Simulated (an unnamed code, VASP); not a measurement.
**One calculation of Ga, two programs**

File INCAR:

```
PREC     = Accurate       # precision mode
ENCUT    = 520            # plane-wave cutoff, eV
EDIFF    = 1E-7           # SCF threshold, eV
ISMEAR   = -1             # smearing method
SIGMA    = 0.01           # smearing width, eV
LREAL    = F              # projectors in reciprocal space
LASPH    = T              # aspherical terms in the spheres
NELM     = 150            # most SCF steps
ALGO     = Normal         # electronic algorithm
ISIF     = 2              # what is computed and relaxed
LWAVE    = F              # write WAVECAR
LCHARG   = T              # write CHGCAR
ISPIN    = 2              # spin polarisation
MAGMOM   = 1              # initial moments
LORBIT   = 11             # projections on sites
GGA      = CA             # functional
LELF     = T              # ELF
LVHAR    = T            
ISYM     = 0            
NBANDS   = 16             # bands
```

KPOINTS

```
Automatic mesh
0
Gamma
  1 1 1
```

POSCAR

```
Ga
1.0
   14.0000000000      0.0000000000      0.0000000000
    0.0000000000     14.4000000000      0.0000000000
    0.0000000000      0.0000000000     14.8000000000
Ga
1
Direct
    0.5000000000      0.5000000000      0.5000000000
```

Input for the unnamed code:

```yaml
crystal:
  lattice:
    - [14.0, 0.0, 0.0]
    - [0.0, 14.4, 0.0]
    - [0.0, 0.0, 14.8]
  atoms:
    - { symbol: Ga, position: [0.5, 0.5, 0.5], spin: 1.0 }
  symmetry: { detect: false, time_reversal: true }
hamiltonian:
  xc: lda
  pseudopotentials:
    kind: paw
    paw:
      Ga: "pseudopotentials/Ga.paw"
basis:
  ecutwfc: 420
  fft_grid_basis: typed
kpoints:
  mp_grid: { grid: [1, 1, 1], shift: [0, 0, 0] }
magnetization:
  spin_polarized: true
scf:
  occupations: { method: fermi_dirac, width: 0.01 }
```

Alike in both runs: task single point; functional LDA; k mesh 1 × 1 × 1; occupations fermi-dirac, width 0.01 eV; collinear spin.

```csv
,VASP,unnamed code
version,VASP 6.6.1,unnamed code
potentials or method,"VASP PAW LDA potentials, release 64 (Ga_d), cutoff 520 eV","plane waves (420 eV) with PAW, scalar-relativistic"
valence electrons in the cell,13,13
```

The unnamed code gave:

* net moment per atom (μB): 1.00
* size of the moment on the site where the two differ most (μB): 1.00

Task: What did VASP give for the same quantities?

Result: net moment per atom (μB): 1.00; size of the moment on the site where the two differ most (μB): 0.29.

LDA's correlation is that of Perdew and Zunger in VASP and of Perdew and Wang (1992) in the unnamed code. Site moments also hang on the region over which each program counts them. The unnamed code's warnings: negative dielectric reading, open shared shell at semilocal close, stability check not made.

How long it took:

|  | unnamed code | VASP |
| --- | --- | --- |
| wall time | 48 s | not given |
| run on | 4 threads | 1 core |
| processor | Arm Neoverse V1 | AMD EPYC 7R43 (Zen 3) |
| launch command | `dft run input.yaml --threads 4 --pin off --max-ram 8192MiB --backend cpu --events-out ev --progress --plain --runs-dir out` | `mpirun -np 1 vasp_gam > vasp.out` |

Each run was timed once on a host shared with other jobs, which can slow it. A time includes anything else that the run computed. The unnamed code was a development build.
